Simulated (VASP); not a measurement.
# Ga2Sb2CO in VASP: further runs

Ga2Sb2CO is run at these levels: PBE+D3(BJ); tasks: single point.

Everything below comes from runs of VASP 6.6.1. Logs are shortened: lines on timing, memory, paths and dates and some standing lists are left out, and cuts for length are marked.

### Step 1. The cell of the first run

The cell holds a slab with vacuum, 6 atoms: a = 4.334 Å, b = 4.334 Å, c = 23.620 Å, α = 90.00°, β = 90.00°, γ = 120.00°.

### Step 2. Single point, PBE+D3(BJ)

Contents of INCAR:

```
PREC     = Accurate       # precision mode
ENCUT    = 520            # plane-wave cutoff, eV
EDIFF    = 1E-6           # SCF threshold, eV
ISMEAR   = 0              # smearing method
SIGMA    = 0.1            # smearing width, eV
LREAL    = False          # projectors in reciprocal space
LASPH    = True           # aspherical terms in the spheres
NELM     = 120            # most SCF steps
ALGO     = Normal         # electronic algorithm
ISIF     = 2              # what is computed and relaxed
LWAVE    = False          # write WAVECAR
LCHARG   = True           # write CHGCAR
LDIPOL   = True         
IDIPOL   = 3            
DIPOL    = 0.5 0.5 0.348
GGA      = PE             # functional
IVDW     = 12             # dispersion correction
LELF     = True           # ELF
LVHAR    = True         
LVACPOTAV= True         
NBANDS   = 42             # bands
GGA_COMPAT= False        
NELMDL   = -8
```

Contents of KPOINTS:

```
Automatic mesh
0
Gamma
  6 6 1
```

Contents of POSCAR:

```
Ga2Sb2CO
1.0
    4.3343814647      0.0000000000      0.0000000000
   -2.1671907324      3.7536844581      0.0000000000
    0.0000000000      0.0000000000     23.6197422994
Sb Ga O C
2 2 1 1
Direct
    0.0000000000      0.0000000000      0.1693498578
    0.3333333333      0.6666666667      0.3259656336
    0.3333333333      0.6666666667      0.2068080104
    0.6666666667      0.3333333333      0.3585874135
    0.6666666667      1.2222222222      0.4898335533
    0.6666666667      1.2222222222      0.5385216375
```

Potentials or basis: VASP PAW PBE potentials, release 64 (Sb_d_GW, Ga_d, O, C).

Run with:

```console
$ cat potpaw_PBE.64/Sb_d_GW/POTCAR potpaw_PBE.64/Ga_d/POTCAR potpaw_PBE.64/O/POTCAR potpaw_PBE.64/C/POTCAR > POTCAR
$ mpirun -np 1 vasp_std > vasp.out
```

OUTCAR:

```text
PREC = Accurate
   ENCUT = 520
   EDIFF = 1E-6
   ISMEAR = 0
   LREAL = False
   LASPH = True
   NELM = 120
   ISIF = 2
   GGA = PE
   IVDW = 12
   NELMDL = -8
 IVDW          = 12

 ion  position               nearest neighbor table
   1  0.000  0.000  0.169-   3 2.65   3 2.65   3 2.65
   2  0.333  0.667  0.326-   4 2.62   4 2.62   4 2.62   3 2.81
   3  0.333  0.667  0.207-   1 2.65   1 2.65   1 2.65   2 2.81
   4  0.667  0.333  0.359-   2 2.62   2 2.62   2 2.62
   5  0.667  0.222  0.490-   6 1.15
   6  0.667  0.222  0.539-   5 1.15

  LATTYP: Found a hexagonal cell.
 ALAT       =     4.3343814647
 C/A-ratio  =     5.4493916818

  Lattice vectors:

 A1 = (   4.3343814647,   0.0000000000,   0.0000000000)
 A2 = (  -2.1671907324,   3.7536844581,   0.0000000000)
 A3 = (   0.0000000000,   0.0000000000,  23.6197422994)

Analysis of symmetry for initial positions (statically):
=====================================================================
 Subroutine PRICEL returns:
 Original cell was already a primitive cell.

 Routine SETGRP: Setting up the symmetry group for a
 hexagonal supercell.

 Subroutine GETGRP returns: Found  1 space group operations
 (whereof  1 operations were pure point group operations)
 out of a pool of 24 trial point group operations.

The static configuration has the point symmetry C_1 .

Analysis of symmetry for dynamics (positions and initial velocities):
=====================================================================
 Subroutine PRICEL returns:
 Original cell was already a primitive cell.

 Routine SETGRP: Setting up the symmetry group for a
 hexagonal supercell.

 Subroutine GETGRP returns: Found  1 space group operations
 (whereof  1 operations were pure point group operations)
 out of a pool of 24 trial point group operations.

The dynamic configuration has the point symmetry C_1 .

 Subroutine INISYM returns: Found  1 space group operations
 (whereof  1 operations are pure point group operations),
 and found     1 'primitive' translations

----------------------------------------------------------------------------------------

                                     Primitive cell

  volume of cell :     384.2909

  direct lattice vectors                    reciprocal lattice vectors
     4.334381465  0.000000000  0.000000000     0.230713427  0.133202459  0.000000000
    -2.167190732  3.753684458  0.000000000     0.000000000  0.266404918  0.000000000
     0.000000000  0.000000000 23.619742299     0.000000000  0.000000000  0.042337464

  length of vectors
     4.334381465  4.334381465 23.619742299     0.266404918  0.266404918  0.042337464

  position of ions in fractional coordinates (direct lattice)
     0.000000000  0.000000000  0.169349858
     0.333333333  0.666666667  0.325965634
     0.333333333  0.666666667  0.206808010
     0.666666667  0.333333333  0.358587413
     0.666666667  0.222222222  0.489833553
     0.666666667  0.222222222  0.538521637

  ion indices of the primitive-cell ions
   primitive index   ion index
                 1           1
                 2           2
                 3           3
                 4           4
                 5           5
                 6           6

----------------------------------------------------------------------------------------

 KPOINTS: Automatic mesh

Automatic generation of k-mesh.
 Grid dimensions read from file:
 generate k-points for:    6    6    1

 Generating k-lattice:

  Cartesian coordinates                     Fractional coordinates (reciprocal lattice)
     0.038452238  0.022200410  0.000000000     0.166666667  0.000000000  0.000000000
     0.000000000  0.044400820  0.000000000     0.000000000  0.166666667  0.000000000
     0.000000000  0.000000000  0.042337464     0.000000000  0.000000000  1.000000000

  Length of vectors
     0.044400820  0.044400820  0.042337464

  Shift w.r.t. Gamma in fractional coordinates (k-lattice)
     0.000000000  0.000000000  0.000000000

 Subroutine IBZKPT returns following result:
 ===========================================

 Found     20 irreducible k-points:

 Following reciprocal coordinates:
            Coordinates               Weight
  0.000000  0.000000  0.000000      1.000000
  0.166667  0.000000  0.000000      2.000000
  0.000000  0.166667  0.000000      2.000000
 -0.166667  0.166667  0.000000      2.000000
  0.333333  0.000000  0.000000      2.000000
  0.000000  0.333333  0.000000      2.000000
[... 12 lines left out ...]
  0.500000 -0.166667  0.000000      2.000000
  0.333333  0.333333  0.000000      2.000000
   k-points           NKPTS =     20   k-points in BZ     NKDIM =     20   number of bands    NBANDS=     42
   number of dos      NEDOS =    301   number of ions     NIONS =      6
   total plane-waves  NPLWV = 184320
   dimension x,y,z NGX =    32 NGY =   32 NGZ =  180
   dimension x,y,z NGXF=    64 NGYF=   64 NGZF=  360
   ions per type =               2   2   1   1
   NGX,Y,Z   is equivalent  to a cutoff of  12.27, 12.27, 12.67 a.u.
   NGXF,Y,Z  is equivalent  to a cutoff of  24.55, 24.55, 25.34 a.u.
 SYSTEM =  unknown system
   PREC   = accura    normal or accurate (medium, high low for compatibility)
   ISTART =      0    job   : 0-new  1-cont  2-samecut
   ICHARG =      2    charge: 1-file 2-atom 10-const
   ISPIN  =      1    spin polarized calculation?
   LNONCOLLINEAR =      F non collinear calculations
   LSORBIT =      F    spin-orbit coupling
   LASPH  =      T    aspherical Exc in radial PAW
   ENCUT  =  520.0 eV  38.22 Ry    6.18 a.u.   8.06  8.06 43.92*2*pi/ulx,y,z
   NELM   =    120;   NELMIN=  2; NELMDL= -8     # of ELM steps
   EDIFF  = 0.1E-05   stopping-criterion for ELM
   LREAL  =      F    real-space projection
   EDIFFG = 0.1E-04   stopping-criterion for IOM
   NSW    =      0    number of steps for IOM
   IBRION =     -1    ionic relax: 0-MD 1-quasi-New 2-CG
   NFREE  =      0    steps in history (QN), initial steepest desc. (CG)
   ISIF   =      2    stress and relaxation
   ISYM   =      2    0-nonsym 1-usesym 2-fastsym
   POTIM  = 0.5000    time-step for ionic-motion
   TEBEG  =    0.0;   TEEND  =   0.0 temperature during run
   PSTRESS=    0.0 pullay stress
   NELECT =      66.0000    total number of electrons
   NUPDOWN=      -1.0000    fix difference up-down
   EMIN   =  10.00;   EMAX   =-10.00  energy-range for DOS
   EFERMI =   0.00;   METHOD = LEGACY
   ISMEAR =     0;   SIGMA  =   0.10  broadening in eV -4-tet -1-fermi 0-gaus
   EFERMI_NEDOS =   21; number of points for ismear=-14 and -15
   IALGO  =     38    algorithm
   IMIX   =      4    mixing-type and parameters
     AMIX     =   0.40;   BMIX     =  1.00
     AMIX_MAG =   1.60;   BMIX_MAG =  1.00
  volume/ion in A,a.u.               =      64.05       432.22
  Fermi-wavevector in a.u.,A,eV,Ry     =   0.909989  1.719630 11.266711  0.828080
  Thomas-Fermi vector in A             =   2.034098
   LORBIT       =      0    0 simple, 1 ext, 2 COOP (PROOUT), +10 PAW based schemes
   GGA     = PE    functional components
   LHFCALC =     F    Hartree Fock is set to
   AEXX    =    0.0000 exact exchange contribution
   IVDW    =    12    specifies the selected vdW correction
   LEPSILON=     F    determine dielectric tensor
   LRPA    =     F    only Hartree local field effects (RPA)
 non-spin polarized calculation
 Gauss-broadening in eV      SIGMA  =   0.10
  energy-cutoff  :      520.00
  volume of cell :      384.29
 maximum number of plane-waves:     10378
   NGX = 17   NGY = 17   NGZ = 87

 dipolmoment           0.000000      0.000000      0.000060 electrons x Angstroem

 number of electron      65.9999999 magnetization

 dipolmoment           0.000000      0.000000     -0.132675 electrons x Angstroem

 Free energy of the ion-electron system (eV)
  ---------------------------------------------------
  ext. energy  EPLUGINS =         0.00000000
  ---------------------------------------------------
  free energy    TOTEN  =       -28.26842886 eV

  energy without entropy =      -28.26157184  energy(sigma->0) =      -28.26500035

 E-fermi :  -1.1117     XC(G=0):  -4.1656

 val. band max:       -1.1343425893   @ k =   0.0000   0.0000   0.0000
 cond. band min:      -1.0644895198   @ k =   0.3333   0.3333   0.0000
 fundamental gap:      0.0698530695
 Fermi energy:        -1.1117459852

 k-point     1 :       0.0000    0.0000    0.0000
  band No.  band energies     occupation
      1     -30.4024      2.00000
      2     -30.3954      2.00000
      3     -30.3939      2.00000
      4     -30.3790      2.00000
      5     -30.3778      2.00000
      6     -29.3835      2.00000
[... 34 lines left out ...]
     41       1.9535      0.00000
     42       2.4482      0.00000

 k-point     2 :       0.1667    0.0000    0.0000
  band No.  band energies     occupation
      1     -30.4018      2.00000
      2     -30.3954      2.00000
      3     -30.3934      2.00000
      4     -30.3790      2.00000
      5     -30.3777      2.00000
      6     -29.3835      2.00000
[... 34 lines left out ...]
     41       2.6339      0.00000
     42       2.7384      0.00000

 k-point     3 :       0.0000    0.1667    0.0000
  band No.  band energies     occupation
      1     -30.4018      2.00000
      2     -30.3948      2.00000
      3     -30.3940      2.00000
      4     -30.3793      2.00000
      5     -30.3774      2.00000
      6     -29.3832      2.00000
[... 34 lines left out ...]
     41       2.6671      0.00000
     42       2.7752      0.00000

 k-point     4 :      -0.1667    0.1667    0.0000
  band No.  band energies     occupation
      1     -30.4018      2.00000
      2     -30.3957      2.00000
      3     -30.3931      2.00000
      4     -30.3788      2.00000
      5     -30.3779      2.00000
      6     -29.3836      2.00000
[... 664 lines left out ...]
     41       3.5001      0.00000
     42       3.8964      0.00000

 k-point    19 :       0.5000   -0.1667    0.0000
  band No.  band energies     occupation
      1     -30.4000      2.00000
      2     -30.3956      2.00000
      3     -30.3918      2.00000
      4     -30.3789      2.00000
      5     -30.3773      2.00000
      6     -29.3832      2.00000
[... 34 lines left out ...]
     41       3.5560      0.00000
     42       3.8980      0.00000

 k-point    20 :       0.3333    0.3333    0.0000
  band No.  band energies     occupation
      1     -30.3994      2.00000
      2     -30.3949      2.00000
      3     -30.3926      2.00000
      4     -30.3788      2.00000
      5     -30.3773      2.00000
      6     -29.3819      2.00000
[... 34 lines left out ...]
     41       4.0567      0.00000
     42       4.3480      0.00000

------------------------ aborting loop because EDIFF is reached ----------------------------------------

 Edisp (eV)   -0.99908

 E8    (eV) :    -0.4644

  FORCE on cell =-STRESS in cart. coord.  units (eV):
  Direction    XX          YY          ZZ          XY          YZ          ZX
  --------------------------------------------------------------------------------------
  -------------------------------------------------------------------------------------
  Total       0.00008     0.00271    -0.76236    -0.00569    -0.01697     0.02301
  in kB       0.00034     0.01131    -3.17841    -0.02372    -0.07077     0.09592
  external pressure =       -1.06 kB  Pullay stress =        0.00 kB

 VOLUME and BASIS-vectors are now :
 -----------------------------------------------------------------------------
  energy-cutoff  :      520.00
  volume of cell :      384.29
      direct lattice vectors                 reciprocal lattice vectors
     4.334381465  0.000000000  0.000000000     0.230713427  0.133202459  0.000000000
    -2.167190732  3.753684458  0.000000000     0.000000000  0.266404918  0.000000000
     0.000000000  0.000000000 23.619742299     0.000000000  0.000000000  0.042337464

 POSITION                                       TOTAL-FORCE (eV/Angst)
 -----------------------------------------------------------------------------------
      0.00000      0.00000      4.00000         0.001054     -0.003684      0.178801
     -0.00000      2.50246      7.69922        -0.003210      0.003938      0.030033
     -0.00000      2.50246      4.88475         0.000117      0.000024     -0.169537
      2.16719      1.25123      8.46974        -0.008454      0.012177     -0.129266
      2.40799      0.83415     11.56974         0.016304     -0.019730      0.737149
      2.40799      0.83415     12.71974        -0.005810      0.007274     -0.647181
 -----------------------------------------------------------------------------------
    total drift:                                0.000084     -0.000119     -0.000597

  FREE ENERGIE OF THE ION-ELECTRON SYSTEM (eV)
  ---------------------------------------------------
  free  energy   TOTEN  =       -29.2675132833 eV

  energy  without entropy=      -29.2606562643  energy(sigma->0) =      -29.26408477

 vacuum level on the upper side and lower side of the slab         2.288         3.765
```

It took 19 min on 1 thread of Intel Xeon Platinum 8259CL at 2.50GHz (Skylake/Cascade Lake), shared host; peak memory 0.69 GiB.

Results:

```
Free energy                : -29.2675 eV
Largest force              : 0.738 eV/Å
Band gap on the k mesh     : 0.07 eV
Dispersion energy per atom : -0.167 eV
```

Forces on the atoms (eV/Å):
```
Sb   0.001 -0.004  0.179
Sb  -0.003  0.004  0.030
Ga   0.000  0.000 -0.170
Ga  -0.008  0.012 -0.129
O    0.016 -0.020  0.737
C   -0.006  0.007 -0.647
```

Caveat: spin-orbit coupling is left out, which moves the levels of the heavy elements.

### Step 3. Single point, PBE+D3(BJ)

Contents of INCAR:

```
  PREC = Accurate
  ENCUT = 520
  EDIFF = 1E-6
  ISMEAR = 0
  SIGMA = 0.1
  LREAL = False
  LASPH = True
  NELM = 120
  ALGO = Normal
  ISIF = 2
  LWAVE = False
  LCHARG = False
  LDIPOL = True
  IDIPOL = 3
  DIPOL = 0.5 0.5 0.348
  GGA = PE
  IVDW = 12
  NBANDS = 42
  GGA_COMPAT = False
  NELMDL = -8
```

KPOINTS is that of step 2.

POSCAR: that of step 2 with these lines changed.

```diff
@@ -12,3 +12,3 @@
     0.6666666667      0.3333333333      0.3585874135
-    0.6666666667      1.2222222222      0.4898335533
-    0.6666666667      1.2222222222      0.5385216375
+    1.3333333333      0.5555555556      0.4898335533
+    1.3333333333      0.5555555556      0.5385216375
```

Potentials or basis: VASP PAW PBE potentials, release 64 (Sb_d_GW, Ga_d, O, C).

Run with:

```console
$ cat potpaw_PBE.64/Sb_d_GW/POTCAR potpaw_PBE.64/Ga_d/POTCAR potpaw_PBE.64/O/POTCAR potpaw_PBE.64/C/POTCAR > POTCAR
$ mpirun -np 1 vasp_std > vasp.out
```

OUTCAR:

```text
PREC = Accurate
   ENCUT = 520
   EDIFF = 1E-6
   ISMEAR = 0
   LREAL = False
   LASPH = True
   NELM = 120
   ISIF = 2
   GGA = PE
   IVDW = 12
   NELMDL = -8
 IVDW          = 12

 ion  position               nearest neighbor table
   1  0.000  0.000  0.169-   3 2.65   3 2.65   3 2.65
   2  0.333  0.667  0.326-   4 2.62   4 2.62   4 2.62   3 2.81
   3  0.333  0.667  0.207-   1 2.65   1 2.65   1 2.65   2 2.81
   4  0.667  0.333  0.359-   2 2.62   2 2.62   2 2.62
   5  0.333  0.556  0.490-   6 1.15
   6  0.333  0.556  0.539-   5 1.15

  LATTYP: Found a hexagonal cell.
 ALAT       =     4.3343814647
 C/A-ratio  =     5.4493916818

[... 1106 lines left out ...]
  Total      -0.11416    -0.14107    -0.93189    -0.00697    -0.02612     0.00413
  in kB      -0.47596    -0.58815    -3.88523    -0.02908    -0.10891     0.01721
  external pressure =       -1.65 kB  Pullay stress =        0.00 kB

 VOLUME and BASIS-vectors are now :
 -----------------------------------------------------------------------------
  energy-cutoff  :      520.00
  volume of cell :      384.29
      direct lattice vectors                 reciprocal lattice vectors
     4.334381465  0.000000000  0.000000000     0.230713427  0.133202459  0.000000000
    -2.167190732  3.753684458  0.000000000     0.000000000  0.266404918  0.000000000
     0.000000000  0.000000000 23.619742299     0.000000000  0.000000000  0.042337464

 POSITION                                       TOTAL-FORCE (eV/Angst)
 -----------------------------------------------------------------------------------
      0.00000      0.00000      4.00000        -0.002493      0.003719      0.156700
     -0.00000      2.50246      7.69922         0.001147      0.000795     -0.064621
     -0.00000      2.50246      4.88475         0.000329     -0.000430     -0.123345
      2.16719      1.25123      8.46974         0.002564      0.000106     -0.008753
      0.24080      2.08538     11.56974        -0.001717     -0.006187      0.701944
      0.24080      2.08538     12.71974         0.000170      0.001998     -0.661926
 -----------------------------------------------------------------------------------
    total drift:                               -0.000053     -0.000047     -0.003967

  FREE ENERGIE OF THE ION-ELECTRON SYSTEM (eV)
  ---------------------------------------------------
  free  energy   TOTEN  =       -29.2822589050 eV

  energy  without entropy=      -29.2757758408  energy(sigma->0) =      -29.27901737

 vacuum level on the upper side and lower side of the slab         2.480         3.596
```

OSZICAR:

```text
N       E                     dE             d eps       ncg     rms          rms(c)
DAV:   1     0.650498579246E+03    0.65050E+03   -0.26855E+04  2618   0.103E+04
DAV:   2     0.157803659241E+03   -0.49269E+03   -0.47005E+03  2968   0.183E+03
DAV:   3    -0.466016424881E+01   -0.16246E+03   -0.15930E+03  3294   0.334E+02
[... 17 lines left out ...]
DAV:  21    -0.282811678490E+02   -0.50649E-04   -0.88396E-06  1920   0.227E-02    0.224E-03
DAV:  22    -0.282811895499E+02   -0.21701E-04   -0.42583E-06  1600   0.189E-02    0.859E-04
DAV:  23    -0.282811924471E+02   -0.28972E-05   -0.56187E-07  1352   0.153E-02    0.463E-04
DAV:  24    -0.282811950507E+02   -0.26036E-05   -0.22593E-07  1260   0.121E-02    0.419E-04
DAV:  25    -0.282811958653E+02   -0.81458E-06   -0.28247E-07  1376   0.112E-02
   1 F= -.29282259E+02 E0= -.29279017E+02  d E =-.648306E-02
```

It took 6 min on 1 thread of Intel Xeon 6975P-C (Granite Rapids), shared host; peak memory 0.69 GiB.

What came out:

```yaml
Free_energy: -29.2823 eV
Largest_force: 0.702 eV/Å
Band_gap_on_the_k_mesh: 0.02 eV (least direct gap 0.17 eV)
Dispersion_energy_per_atom: -0.167 eV
```

Forces on the atoms (eV/Å):
```
Sb  -0.002  0.004  0.157
Sb   0.001  0.001 -0.065
Ga   0.000  0.000 -0.123
Ga   0.003  0.000 -0.009
O   -0.002 -0.006  0.702
C    0.000  0.002 -0.662
```

Levels at points of the mesh, in eV from the valence-band top:
| k point | band 30 | band 31 | band 32 | band 33 | band 34 | band 35 | band 36 | band 37 |
| --- | --- | --- | --- | --- | --- | --- | --- | --- |
| (0.00, 0.00, 0.00) | -1.12 | -1.12 | 0.00 | 0.00 | 0.17 | 0.90 | 1.43 | 1.43 |
| (0.50, 0.00, 0.00) | -2.51 | -2.45 | -1.30 | -1.20 | 0.35 | 0.69 | 1.20 | 1.30 |
| (0.00, 0.50, 0.00) | -2.51 | -2.45 | -1.30 | -1.19 | 0.37 | 0.67 | 1.21 | 1.29 |
| (0.50, 0.50, 0.00) | -2.51 | -2.46 | -1.30 | -1.20 | 0.35 | 0.70 | 1.20 | 1.29 |

Caveat: spin-orbit coupling is left out, which moves the levels of the heavy elements.
